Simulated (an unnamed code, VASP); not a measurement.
## AlGa2 in VASP and in the unnamed code

Contents of INCAR:

```
SYSTEM = AlGa2
PREC     = Accurate       ! precision mode
ENCUT    = 520            ! plane-wave cutoff, eV
EDIFF    = 1E-7           ! SCF threshold, eV
ISMEAR   = 0              ! smearing method
SIGMA    = 0.1            ! smearing width, eV
LREAL    = .False.        ! projectors in reciprocal space
LASPH    = .True.         ! aspherical terms in the spheres
NELM     = 80             ! most SCF steps
ALGO     = Normal         ! electronic algorithm
ISIF     = 2              ! what is computed and relaxed
LWAVE    = .False.        ! write WAVECAR
LCHARG   = .False.        ! write CHGCAR
GGA      = PE             ! functional
NBANDS   = 38             ! bands
```

File KPOINTS:

```
regular mesh
0
Gamma
  6 6 1
  0 0 0
```

File POSCAR:

```
AlGa2
1.0
    2.8704078700      0.0000000000      0.0000000000
   -1.4352039300      2.4858461300      0.0000000000
    0.0000000000      0.0000000000     19.7028820300
Al Ga
2 4
Direct
    0.0000000000      0.0000000000      0.0000000000
    0.0000000000      0.0000000000      0.5000000000
    0.3333333300      0.6666666700      0.9363430100
    0.3333333300      0.6666666700      0.5636569900
    0.6666666700      0.3333333300      0.0636569900
    0.6666666700      0.3333333300      0.4363430100
```

Input for the unnamed code:

```yaml
crystal:
  lattice:
    - [2.87040787, 0.0, 0.0]
    - [-1.43520393, 2.48584613, 0.0]
    - [0.0, 0.0, 19.70288203]
  atoms:
    - { symbol: Al, position: [0.0, 0.0, 0.0] }
    - { symbol: Al, position: [0.0, 0.0, 0.5] }
    - { symbol: Ga, position: [0.33333333, 0.66666667, 0.93634301] }
    - { symbol: Ga, position: [0.33333333, 0.66666667, 0.56365699] }
    - { symbol: Ga, position: [0.66666667, 0.33333333, 0.06365699] }
    - { symbol: Ga, position: [0.66666667, 0.33333333, 0.43634301] }
basis:
  ecutwfc: 420
kpoints:
  mp_grid: { grid: [6, 6, 1] }
hamiltonian:
  xc: pbe
scf:
  occupations: { method: gaussian, width: 0.1 }
  lower_state_search: "off"
output:
  forces: true
  stress: true
  eigenvalues: true
```

Change from the starting cell: species swapped into the VS2 type (P6_3/mmc, No. 194).

Alike in both runs: task single point; functional PBE; k mesh 6 × 6 × 1; occupations gaussian, width 0.1 eV; no spin polarisation.

|  | VASP | unnamed code |
| --- | --- | --- |
| version | VASP 6.6.1 | unnamed code |
| potentials or method | VASP PAW PBE potentials, release 64 (Al, Ga_d) | scalar-relativistic, plane waves, PAW |
| plane-wave cutoff (eV) | 520 | 420 |
| valence electrons in the cell | 58 | 58 |

```csv
,VASP,unnamed code,unnamed code less VASP
gap on the k mesh at the Fermi level (eV),none,none,-
rms of the force components (eV/Å),4.660,4.626,-0.0346
```

Atom by atom the forces differ by 0.035 eV/Å (rms over components). A gap of «none» marks a metal or a gap that the smearing closes. The functional is the same, so the differences come from potentials, cutoffs and numerics.

The k mesh is coarse, so the values compare programs but aren't converged.

Run times:

|  | VASP | unnamed code |
| --- | --- | --- |
| wall time | not given | 2.7 s |
| run on | 1 core | 1 thread |
| processor | Intel Xeon 6975P-C (Granite Rapids) | AMD EPYC 7R43 (Zen 3) |
| launch command | `mpirun -np 1 vasp_std > vasp.out` | `dft run input.yaml --threads 1 --pin off --max-ram 2560MiB --backend cpu --events-out ev --progress --plain --runs-dir out` |

Each run was timed once on a host shared with other jobs, which can slow it. A run may also have computed things that aren't shown. The unnamed code was a development build.
